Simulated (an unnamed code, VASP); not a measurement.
## Zr3TaTi3Re5 in VASP and in the unnamed code

```
Ti Zr Ta Re
1.0
    -3.35949   -3.24023    3.33675
    -3.18478    3.20200   -3.20267
     1.70721   -4.75037   -4.86450
Ti Zr Ta Re
3 3 1 5
Cartesian
  -3.2912 -3.2165 -3.1340
  -3.2178 -3.1696 0.0861
  -3.1601 -6.3433 -3.0898
  -1.5533 -1.6235 -4.8653
  -3.2663 0.0058 -3.1795
  -3.2876 -0.0110 0.0545
  -1.5225 -1.5893 -1.6078
  -1.6450 -4.8510 -1.6076
  0.0928 -3.1258 -3.2161
  -4.9297 -1.6422 -1.5421
  -0.0423 -6.3452 -3.1834
  -3.3509 -3.2244 3.2853
```

Alike in both runs: functional PBE; k mesh 4 × 4 × 3; occupations gaussian, width 0.1 eV; no spin polarisation.

The unnamed code relaxed the structure, and its values are those at the end. VASP's run is a single point on that final structure, the one shown.

|  | VASP | unnamed code |
| --- | --- | --- |
| version | VASP 6.6.1 | unnamed code |
| potentials or method | VASP PAW PBE potentials, release 64 (Ti_sv, Zr_sv, Ta_pv, Re) | scalar-relativistic, plane waves, PAW |
| plane-wave cutoff (eV) | 550 | 420 |
| valence electrons in the cell | 118 | 160 |

|  | VASP | unnamed code | unnamed code less VASP |
| --- | --- | --- | --- |
| gap on the k mesh at the Fermi level (eV) | none | none | - |
| pressure (GPa) | -0.2 | 0.1 | +0.27 |
| rms of the force components (eV/Å) | 0.012 | 0.008 | -0.0045 |

A gap of «none» marks a metal or a gap that the smearing closes. VASP's potentials hold 118 valence electrons a cell and the unnamed code's 160, so a difference there can come from the potentials and not from the codes.

Neither program's run includes spin-orbit coupling.

Time and hardware:

- unnamed code: 64 s of wall time on 4 threads of an Intel Xeon Platinum 8259CL (Skylake/Cascade Lake), started by `dft run input.yaml --threads 4 --pin off --max-ram 9216MiB --backend cpu --events-out ev --progress --plain --runs-dir out`.

Each run was timed once on a shared host, so it is rough. The unnamed code's time covers its whole relaxation, of 5 steps. The unnamed code was a development build. These times show the scale of the cost.
